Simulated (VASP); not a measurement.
Set up this calculation in VASP 6.6.1, as the native input.

```
Task                   : single point
Functional             : PBE
Potentials or basis    : VASP PAW PBE potentials, release 64 (Ta_pv, N)
Cutoff                 : 520 eV
k mesh                 : 4 × 4 × 4
Occupations            : gaussian, width 0.1 eV
Spin                   : no spin polarisation
Dipole correction      : no
Further INCAR settings : ALGO = Normal; EDIFF = 1e-06; NBANDS = 38
```

The structure of Ta4N3 lies in POSCAR:

```
Ta4N3
1.0
    4.1698642300      0.0000000000      0.0000000000
    0.0000000000      4.8098710100      0.0000000000
    0.0000000000      0.0000000000      5.7046534000
Ta N
4 3
Direct
    0.2426681500      0.6777137400      0.0000000000
    0.7573318500      0.6777137400      0.0000000000
    0.7573318500      0.3222862600      0.0000000000
    0.2426681500      0.3222862600      0.0000000000
    0.5000000000      0.1662430000      0.0000000000
    0.5000000000      0.8337570000      0.0000000000
    0.5000000000      0.5000000000      0.5000000000
```

The input as run:

INCAR

```
ALGO = Normal ; EDIFF = 1E-6
ENCUT = 520 ; GGA = PE
ISIF = 2 ; ISMEAR = 0
LASPH = T ; LCHARG = F
LREAL = F ; LWAVE = F
NBANDS = 38 ; NELM = 80
PREC = Accurate ; SIGMA = 0.1
```

KPOINTS

```
k-points
0
Gamma
  4 4 4
```

Potentials or basis: VASP PAW PBE potentials, release 64 (Ta_pv, N).

Run with:

```console
$ cat potpaw_PBE.64/Ta_pv/POTCAR potpaw_PBE.64/N/POTCAR > POTCAR
$ mpirun -np 1 vasp_std > vasp.out
```

It gave:

```json
{"Pressure": "360.3 GPa", "Largest force": "80.003 eV/Å"}
```

Caveat: the k points lie up to 0.38 Å⁻¹ apart; forces of over 1 eV/Å act on the atoms, so gaps and moduli don't describe the material at rest.

Run time: 2.3 min on 1 thread of AMD EPYC 7R13 Processor (Zen 3), on a shared host, peak memory 0.23 GiB.
